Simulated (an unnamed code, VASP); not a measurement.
**Au in VASP and in the unnamed code**

Contents of INCAR:

```
SYSTEM = Au
PREC = Accurate ; ENCUT = 520
EDIFF = 1E-7 ; ISMEAR = -1
SIGMA = 0.05 ; LREAL = .FALSE.
LASPH = .TRUE. ; NELM = 100
ALGO = Normal ; ISIF = 2
LWAVE = .FALSE. ; LCHARG = .TRUE.
LDIPOL = .TRUE. ; IDIPOL = 3
DIPOL = 0.5 0.5 0.500 ; LELF = .TRUE.
LVHAR = .TRUE. ; LVACPOTAV = .TRUE.
NBANDS = 36
```

KPOINTS

```
Automatic mesh
0
G
  13 9 1
  0 0 0
```

The input POSCAR:

```
Au
1.0
    2.8626073067      0.0000000000      0.0000000000
    0.0000000000      4.0483380768      0.0000000000
    0.0000000000      0.0000000000     21.7252000000
Au
5
Direct
    0.0000000000      0.0000000000      0.3682356294
    0.5000000000      0.5000000000      0.4341178145
    0.0000000000      0.0000000000      0.5000000000
    0.5000000000      0.5000000000      0.5658821855
    0.0000000000      0.0000000000      0.6317643706
```

Input for the unnamed code:

```yaml
crystal:
  lattice:
    - [2.8626073067, 0.0, 0.0]
    - [0.0, 4.0483380768, 0.0]
    - [0.0, 0.0, 21.7252]
  atoms:
    - { symbol: Au, position: [0.0, 0.0, 0.3682356294] }
    - { symbol: Au, position: [0.5, 0.5, 0.4341178145] }
    - { symbol: Au, position: [0.0, 0.0, 0.5] }
    - { symbol: Au, position: [0.5, 0.5, 0.5658821855] }
    - { symbol: Au, position: [0.0, 0.0, 0.6317643706] }
kpoints:
  mp_grid: { grid: [13, 9, 1] }
scf:
  occupations: { method: fermi_dirac, width: 0.05 }
hamiltonian:
  xc: lda
  pseudopotentials: { kind: all_electron, lapw: { basis_error: 0.001 } }
output:
  forces: true
  stress: true
  eigenvalues: true
  populations: true
  dos: { projected: true, de: 0.2, e_range: [-14, 8] }
efield:
  axis: 3
  amplitude: 0
  dipole_correction: true
```

Alike in both runs: task single point; functional LDA; k mesh 13 × 9 × 1; occupations fermi-dirac, width 0.05 eV; no spin polarisation.

|  | VASP | unnamed code |
| --- | --- | --- |
| version | VASP 6.6.1 | unnamed code |
| potentials or method | VASP PAW LDA potentials, release 64 (Au), cutoff 520 eV | all-electron LAPW, scalar-relativistic |

```csv
,VASP,unnamed code,unnamed code less VASP
rms of the force components (eV/Å),0.284,0.291,+0.0072
```

LDA's correlation is that of Perdew and Zunger in VASP and of Perdew and Wang (1992) in the unnamed code. Atom by atom the forces differ by 0.013 eV/Å (rms over components). The unnamed code ran all-electron here, and VASP with PAW potentials.

Spin-orbit coupling is off throughout.

Cost of the runs:

- unnamed code: 251 s of wall time on 2 threads of an Intel Xeon Platinum 8375C (Ice Lake), started by `dft run input.yaml --threads 2 --pin off --max-ram 4096MiB --backend cpu --events-out ev --progress --plain --runs-dir out`.

Each time is that of a single run on a host shared with other jobs, which can slow it. A time includes anything else that the run computed. The unnamed code was a development build. These times show the scale of the cost.
